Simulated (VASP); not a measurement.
# TiSe2 (P-3m1) in VASP: single point with LDA+U

Aim: the single point of TiSe2 with LDA+U.

Program: VASP 6.6.1. These are calculated values, not measurements. Logs are shortened: lines on timing, memory, paths and dates and some standing lists are left out, and cuts for length are marked.

**1. The cell of the first run**

It takes space group P-3m1 (No. 164, trigonal). Conventional cell: a = 3.283 Å, b = 3.283 Å, c = 5.574 Å, α = 90.00°, β = 90.00°, γ = 120.00°. Within 3.1 Å of Se (site symmetry 3m) lie 3 Ti at 2.37 Å. Ti (site symmetry -3m) has 6 Se at 2.37 Å within 3.1 Å.

**2. Single point, LDA+U (17.34 Å³/atom)**

File POSCAR:

```
TiSe2
1.0
    3.2825316200      0.0000000000      0.0000000000
   -1.6412658100      2.8427557716      0.0000000000
    0.0000000000      0.0000000000      5.5736198700
Se Ti
2 1
Direct
    0.6666666667      0.3333333333      0.7448000000
    0.3333333333      0.6666666667      0.2552000000
    0.0000000000      0.0000000000      0.0000000000
```

File INCAR.step1:

```
PREC = Accurate
ENCUT = 400
EDIFF = 1E-6
ISMEAR = -1
SIGMA = 0.01
LREAL = False
LASPH = True
NELM = 200
ALGO = Normal
ISIF = 2
LWAVE = False
LCHARG = True
LMAXMIX = 4
LDAU = True
LDAUTYPE = 2
LDAUL = -1 2
LDAUU = 0 5
LDAUJ = 0 0
LDAUPRINT = 1
GGA = CA
NBANDS = 19
GGA_COMPAT = False
NEDOS = 2001
LORBIT = 11
```

File KPOINTS.step1:

```
regular mesh
0
Gamma
  9 9 5
```

File INCAR.step2:

```
PREC = Accurate
ENCUT = 400
EDIFF = 1E-6
ISMEAR = -5
SIGMA = 0.01
LREAL = False
LASPH = True
NELM = 200
ALGO = Normal
ISIF = 2
LWAVE = False
LCHARG = False
LMAXMIX = 4
LDAU = True
LDAUTYPE = 2
LDAUL = -1 2
LDAUU = 0 5
LDAUJ = 0 0
LDAUPRINT = 1
GGA = CA
LORBIT = 10
NEDOS = 2001
ICHARG = 11
GGA_COMPAT = False
```

File KPOINTS.step2:

```
regular mesh
0
Gamma
  14 14 8
```

Potentials or basis: VASP PAW LDA potentials, release 64 (Se, Ti_sv).

Run with:

```console
$ cat potpaw_LDA.64/Se/POTCAR potpaw_LDA.64/Ti_sv/POTCAR > POTCAR
$ cp INCAR.step1 INCAR
$ cp KPOINTS.step1 KPOINTS
$ mpirun -np 1 vasp_std > vasp.out
$ cp INCAR.step2 INCAR
$ cp KPOINTS.step2 KPOINTS
$ mpirun -np 1 vasp_std > vasp.out
```

OUTCAR:

```text
PREC = Accurate
   ENCUT = 400
   EDIFF = 1E-6
   ISMEAR = -5
   LREAL = False
   LASPH = True
   NELM = 200
   ISIF = 2
   GGA = CA
   LORBIT = 10
   ICHARG = 11

 ion  position               nearest neighbor table
   1  0.667  0.333  0.745-   3 2.37   3 2.37   3 2.37
   2  0.333  0.667  0.255-   3 2.37   3 2.37   3 2.37
   3  0.000  0.000  0.000-   1 2.37   2 2.37   2 2.37   1 2.37   1 2.37   2 2.37

  LATTYP: Found a hexagonal cell.
 ALAT       =     3.2825316200
 C/A-ratio  =     1.6979638021

  Lattice vectors:

 A1 = (   3.2825316200,   0.0000000000,   0.0000000000)
 A2 = (  -1.6412658100,   2.8427557716,   0.0000000000)
 A3 = (   0.0000000000,   0.0000000000,   5.5736198700)

Analysis of symmetry for initial positions (statically):
=====================================================================
 Subroutine PRICEL returns:
 Original cell was already a primitive cell.

 Routine SETGRP: Setting up the symmetry group for a
 hexagonal supercell.

 Subroutine GETGRP returns: Found 12 space group operations
 (whereof 12 operations were pure point group operations)
 out of a pool of 24 trial point group operations.

The static configuration has the point symmetry D_3d.

Analysis of symmetry for dynamics (positions and initial velocities):
=====================================================================
 Subroutine PRICEL returns:
 Original cell was already a primitive cell.

 Routine SETGRP: Setting up the symmetry group for a
 hexagonal supercell.

 Subroutine GETGRP returns: Found 12 space group operations
 (whereof 12 operations were pure point group operations)
 out of a pool of 24 trial point group operations.

The dynamic configuration has the point symmetry D_3d.

 Subroutine INISYM returns: Found 12 space group operations
 (whereof 12 operations are pure point group operations),
 and found     1 'primitive' translations

----------------------------------------------------------------------------------------

                                     Primitive cell

  volume of cell :      52.0099

  direct lattice vectors                    reciprocal lattice vectors
     3.282531620  0.000000000  0.000000000     0.304642915  0.175885669  0.000000000
    -1.641265810  2.842755772  0.000000000     0.000000000  0.351771338  0.000000000
     0.000000000  0.000000000  5.573619870     0.000000000  0.000000000  0.179416613

  length of vectors
     3.282531620  3.282531620  5.573619870     0.351771338  0.351771338  0.179416613

  position of ions in fractional coordinates (direct lattice)
     0.666666667  0.333333333  0.744800000
     0.333333333  0.666666667  0.255200000
     0.000000000  0.000000000  0.000000000

  ion indices of the primitive-cell ions
   primitive index   ion index
                 1           1
                 2           2
                 3           3

----------------------------------------------------------------------------------------

 KPOINTS: regular mesh

Automatic generation of k-mesh.
 Grid dimensions read from file:
 generate k-points for:   14   14    8

 Generating k-lattice:

  Cartesian coordinates                     Fractional coordinates (reciprocal lattice)
     0.021760208  0.012563262  0.000000000     0.071428571  0.000000000  0.000000000
     0.000000000  0.025126524  0.000000000     0.000000000  0.071428571  0.000000000
     0.000000000  0.000000000  0.022427077     0.000000000  0.000000000  0.125000000
[... 53 lines left out ...]
   ISPIN  =      1    spin polarized calculation?
   LNONCOLLINEAR =      F non collinear calculations
   LSORBIT =      F    spin-orbit coupling
   LASPH  =      T    aspherical Exc in radial PAW
   ENCUT  =  400.0 eV  29.40 Ry    5.42 a.u.   5.35  5.35  9.09*2*pi/ulx,y,z
   NELM   =    200;   NELMIN=  2; NELMDL=  0     # of ELM steps
   EDIFF  = 0.1E-05   stopping-criterion for ELM
   LREAL  =      F    real-space projection
   EDIFFG = 0.1E-04   stopping-criterion for IOM
   NSW    =      0    number of steps for IOM
   IBRION =     -1    ionic relax: 0-MD 1-quasi-New 2-CG
   NFREE  =      0    steps in history (QN), initial steepest desc. (CG)
   ISIF   =      2    stress and relaxation
   ISYM   =      2    0-nonsym 1-usesym 2-fastsym
   POTIM  = 0.5000    time-step for ionic-motion
   TEBEG  =    0.0;   TEEND  =   0.0 temperature during run
   PSTRESS=    0.0 pullay stress
   NELECT =      24.0000    total number of electrons
   NUPDOWN=      -1.0000    fix difference up-down
   EMIN   =  10.00;   EMAX   =-10.00  energy-range for DOS
   EFERMI =   0.00;   METHOD = LEGACY
   ISMEAR =    -5;   SIGMA  =   0.01  broadening in eV -4-tet -1-fermi 0-gaus
   EFERMI_NEDOS =   21; number of points for ismear=-14 and -15
   IALGO  =     38    algorithm
   IMIX   =      4    mixing-type and parameters
     AMIX     =   0.40;   BMIX     =  1.00
     AMIX_MAG =   1.60;   BMIX_MAG =  1.00
  volume/ion in A,a.u.               =      17.34       116.99
  Fermi-wavevector in a.u.,A,eV,Ry     =   1.265076  2.390647 21.775001  1.600417
  Thomas-Fermi vector in A             =   2.398348
   LORBIT       =     10    0 simple, 1 ext, 2 COOP (PROOUT), +10 PAW based schemes
 LDA+U is selected, type is set to LDAUTYPE =  2
   angular momentum for each species LDAUL =    -1    2
   U (eV)           for each species LDAUU =   0.0  5.0
   J (eV)           for each species LDAUJ =   0.0  0.0
   GGA     = CA    functional components
   LHFCALC =     F    Hartree Fock is set to
   AEXX    =    0.0000 exact exchange contribution
   IVDW    =     0    specifies the selected vdW correction
   LEPSILON=     F    determine dielectric tensor
   LRPA    =     F    only Hartree local field effects (RPA)
 non-spin polarized calculation
 Fermi weights with tetrahedron method with Bloechl corrections
  energy-cutoff  :      400.00
  volume of cell :       52.01
 maximum number of plane-waves:       967
 NGX is ok and might be reduce to    24

atom =   3  type =  2  l = 2

 onsite density matrix

spin component  1

  0.1764  0.0000  0.0000 -0.0824  0.0000
  0.0000  0.2661  0.0000 -0.0000 -0.0824
  0.0000  0.0000  0.1075 -0.0000 -0.0000
 -0.0824 -0.0000 -0.0000  0.2661  0.0000
  0.0000 -0.0824 -0.0000  0.0000  0.1764

spin component  2

  0.1764  0.0000  0.0000 -0.0824  0.0000
  0.0000  0.2661  0.0000 -0.0000 -0.0824
  0.0000  0.0000  0.1075 -0.0000 -0.0000
 -0.0824 -0.0000 -0.0000  0.2661  0.0000
  0.0000 -0.0824 -0.0000  0.0000  0.1764

 occupancies and eigenvectors

  o =  0.1075  v =  0.0000  0.0000  1.0000  0.0000  0.0000  0.0000  0.0000  0.0000  0.0000  0.0000      0.0000  0.0000  0.0000  0.0000  0.0000  0.0000  0.0000  0.0000  0.0000  0.0000
  o =  0.1075  v =  0.0000  0.0000  0.0000  0.0000  0.0000  0.0000  0.0000  1.0000  0.0000  0.0000      0.0000  0.0000  0.0000  0.0000  0.0000  0.0000  0.0000  0.0000  0.0000  0.0000
  o =  0.1274  v =  0.0000  0.5108 -0.0000  0.0000  0.8597  0.0000  0.0000  0.0000  0.0000  0.0000      0.0000  0.0000  0.0000  0.0000  0.0000  0.0000  0.0000  0.0000  0.0000  0.0000
  o =  0.1274  v =  0.0000  0.0000  0.0000  0.0000  0.0000  0.0000  0.5108 -0.0000  0.0000  0.8597      0.0000  0.0000  0.0000  0.0000  0.0000  0.0000  0.0000  0.0000  0.0000  0.0000
  o =  0.1274  v =  0.0000  0.0000  0.0000  0.0000  0.0000 -0.8597  0.0000  0.0000 -0.5108  0.0000      0.0000  0.0000  0.0000  0.0000  0.0000  0.0000  0.0000  0.0000  0.0000  0.0000
  o =  0.1274  v = -0.8597  0.0000  0.0000 -0.5108  0.0000  0.0000  0.0000  0.0000  0.0000  0.0000      0.0000  0.0000  0.0000  0.0000  0.0000  0.0000  0.0000  0.0000  0.0000  0.0000
  o =  0.3150  v =  0.0000  0.0000  0.0000  0.0000  0.0000  0.0000  0.8597  0.0000 -0.0000 -0.5108      0.0000  0.0000  0.0000  0.0000  0.0000  0.0000  0.0000  0.0000  0.0000  0.0000
  o =  0.3150  v =  0.0000  0.8597  0.0000 -0.0000 -0.5108  0.0000  0.0000  0.0000  0.0000  0.0000      0.0000  0.0000  0.0000  0.0000  0.0000  0.0000  0.0000  0.0000  0.0000  0.0000
  o =  0.3150  v = -0.5108  0.0000 -0.0000  0.8597 -0.0000  0.0000  0.0000  0.0000  0.0000  0.0000      0.0000  0.0000  0.0000  0.0000  0.0000  0.0000  0.0000  0.0000  0.0000  0.0000
  o =  0.3150  v =  0.0000  0.0000  0.0000  0.0000  0.0000 -0.5108  0.0000 -0.0000  0.8597 -0.0000      0.0000  0.0000  0.0000  0.0000  0.0000  0.0000  0.0000  0.0000  0.0000  0.0000

 number of electron      24.0000003 magnetization

 Free energy of the ion-electron system (eV)
  ---------------------------------------------------
  ext. energy  EPLUGINS =         0.00000000
  ---------------------------------------------------
  free energy    TOTEN  =       -15.78859196 eV

  energy without entropy =      -15.78859196  energy(sigma->0) =      -15.78859196

 E-fermi :   7.6912     XC(G=0): -11.3246

 val. band max:        7.9356693038   @ k =   0.0000   0.0000   0.0000
 cond. band min:       7.6011901635   @ k =   0.0000   0.3571   0.2500
 fundamental gap:     -0.3344791404
 Fermi energy:         7.6912309391

 k-point     1 :       0.0000    0.0000    0.0000
  band No.  band energies     occupation
      1     -50.1206      2.00000
      2     -26.8203      2.00000
      3     -26.7319      2.00000
      4     -26.7319      2.00000
      5      -7.9679      2.00000
      6      -5.7132      2.00000
[... 433 lines left out ...]
      3     -26.8687      2.00000
      4     -26.7591      2.00000
      5      -5.3098      2.00000
      6      -5.2734      2.00000
[... 8 lines left out ...]
     15      10.2151      0.00000
     16      10.6503      0.00000

 [... further k-points ...]

------------------------ aborting loop because EDIFF is reached ----------------------------------------

  FORCE on cell =-STRESS in cart. coord.  units (eV):
  Direction    XX          YY          ZZ          XY          YZ          ZX
  --------------------------------------------------------------------------------------
  -------------------------------------------------------------------------------------
  Total        9.7297386      9.7297386      9.5959948     -0.0000000      0.0000000      0.0000000
  in kB      299.7270506    299.7270506    295.6070382     -0.0000000      0.0000000      0.0000000
  external PRESSURE =     298.3537131 kB  Pullay stress =       0.0000000 kB

 VOLUME and BASIS-vectors are now :
 -----------------------------------------------------------------------------
  energy-cutoff  :      400.00
  volume of cell :       52.01
      direct lattice vectors                 reciprocal lattice vectors
     3.282531620  0.000000000  0.000000000     0.304642915  0.175885669  0.000000000
    -1.641265810  2.842755772  0.000000000     0.000000000  0.351771338  0.000000000
     0.000000000  0.000000000  5.573619870     0.000000000  0.000000000  0.179416613

 POSITION                                       TOTAL-FORCE (eV/Angst)
 -----------------------------------------------------------------------------------
      1.64127      0.94759      4.15123        -0.000000      0.000000     -3.170222
     -0.00000      1.89517      1.42239         0.000000      0.000000      3.170222
      0.00000      0.00000      0.00000         0.000000      0.000000      0.000000
 -----------------------------------------------------------------------------------
    total drift:                               -0.000000     -0.000000      0.000000

  FREE ENERGIE OF THE ION-ELECTRON SYSTEM (eV)
  ---------------------------------------------------
  free  energy   TOTEN  =       -15.7885919582 eV

  energy  without entropy=      -15.7885919582  energy(sigma->0) =      -15.78859196

 total charge

# of ion       s       p       d       tot
------------------------------------------
    1        1.480   2.501   0.064   4.045
    2        1.480   2.501   0.064   4.045
    3        2.234   6.289   1.945  10.469
--------------------------------------------------
tot          5.195  11.291   2.073  18.559
```

Wall time 2.4 min (1 thread of Intel Xeon 8259CL, shared host); peak memory 0.21 GiB.

What came out:

* Valence electrons inside the program's atomic spheres: Se 4.04; Ti 10.47

Levels at points of the mesh, in eV from the Fermi level:
| k point | band 9 | band 10 | band 11 | band 12 | band 13 | band 14 | band 15 | band 16 |
| --- | --- | --- | --- | --- | --- | --- | --- | --- |
| (0.00, 0.00, 0.00) | -3.09 | 0.24 | 0.66 | 0.66 | 0.67 | 0.67 | 0.93 | 4.13 |
| (0.50, 0.00, 0.00) | -3.66 | -3.66 | -3.05 | -1.85 | 0.15 | 2.15 | 2.78 | 3.62 |
| (0.00, 0.00, 0.50) | -3.02 | -3.02 | 0.35 | 0.35 | 0.63 | 0.63 | 2.10 | 4.68 |
| (0.50, 0.00, 0.50) | -3.58 | -3.34 | -1.46 | -1.27 | -0.37 | 2.12 | 2.72 | 3.75 |

Eigenvalues of the final occupation matrices:
| site | spin | trace | eigenvalues |
| --- | --- | --- | --- |
| site 3 d | 1 | 0.99 | 0.11 0.13 0.13 0.32 0.32 |
| site 3 d | 2 | 0.99 | 0.11 0.13 0.13 0.32 0.32 |

Caveat: U without spin polarisation on a metal has little footing.
